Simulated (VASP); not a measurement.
# GaP: single point with PBE+D3(BJ)

The system is GaP, a slab with vacuum.

```
CELL_PARAMETERS angstrom
3.90093 0.00000 0.00000
-1.95046 3.37830 0.00000
0.00000 0.00000 18.48481
ATOMIC_POSITIONS crystal
Ga 0.33333 0.66667 0.26491
P 0.66667 0.33333 0.24344
```

```yaml
Program: VASP 6.6.1
Task: single point
Functional: PBE
Dispersion: D3(BJ)
Potentials_or_basis: VASP PAW PBE potentials, release 64 (Ga_d, P)
Cutoff: 400 eV
k_mesh: 9 × 9 × 1
Occupations: gaussian, width 0.1 eV
Spin: no spin polarisation
Dipole_correction: yes
Further_INCAR_settings: ALGO = Normal; EDIFF = 1e-06; NBANDS = 16; NELMDL = -8
```

The largest force is 0.023 eV/Å, the band gap on the k mesh is 1.65 eV (least direct gap 2.09 eV) and the dispersion energy per atom is -0.128 eV.

Forces on the atoms (eV/Å):
```
Ga   0.000  0.000 -0.023
P    0.000  0.000  0.023
```

Levels at points of the mesh, in eV from the valence-band top:
```csv
k point,band 5,band 6,band 7,band 8,band 9,band 10,band 11,band 12,band 13,band 14
"(0.00, 0.00, 0.00)",-14.34,-10.97,-2.27,-0.44,-0.44,1.65,3.79,4.86,4.86,5.21
```

Run time: 64 s on 1 thread of AMD EPYC 7R43 64-Core Processor (Zen 3), with other jobs on the host, peak memory 0.27 GiB.
